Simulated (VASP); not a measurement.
Input of a VASP 6.6.1 run:

Contents of INCAR:

```
SYSTEM = Mg2C
PREC = Accurate
ENCUT = 600
EDIFF = 1E-7
ISMEAR = 0
SIGMA = 0.02
LREAL = .FALSE.
LASPH = .TRUE.
NELM = 120
ALGO = Normal
ISIF = 3
LWAVE = .FALSE.
LCHARG = .FALSE.
GGA = PE
IBRION = 2
NSW = 100
EDIFFG = -0.01
GGA_COMPAT = .FALSE.
NELMIN = 4
```

KPOINTS

```
regular mesh
0
G
  8 8 8
  0 0 0
```

Contents of POSCAR:

```
Mg2C
1.0
    0.0000000000      2.7305525741      2.7305525741
    2.7305525741      0.0000000000      2.7305525741
    2.7305525741      2.7305525741      0.0000000000
Mg C
2 1
Direct
    0.2500000000      0.2500000000      0.2500000000
    0.7500000000      0.7500000000      0.7500000000
    0.0000000000      0.0000000000      0.0000000000
```

Potentials or basis: VASP PAW PBE potentials, release 64 (Mg, C).

Command:

```console
$ cat potpaw_PBE.64/Mg/POTCAR potpaw_PBE.64/C/POTCAR > POTCAR
$ mpirun -np 1 vasp_std > vasp.out
```

Task: What does it give for the relaxed volume?

Result: 13.53 Å³/atom.

Task: Predict the band gap on the k mesh.

Result: 0.73 eV (least direct gap 1.38 eV).

Task: Estimate the space group after relaxing (to 0.1 Å).

Result: Fm-3m (No. 225).

The path:
```
step  energy change (eV)  largest force (eV/Å)  pressure (GPa)  volume (Å³)
   1              0.0000                0.0000           -0.28        40.72
   2             -0.0001                0.0000            0.03        40.58
```

A k mesh can miss the band edges.

The PBE cell relaxation behind this (3 atoms in its input) took 31 s of wall time on one MPI rank of Intel Xeon 8259CL. The host was shared, so the time is rough.
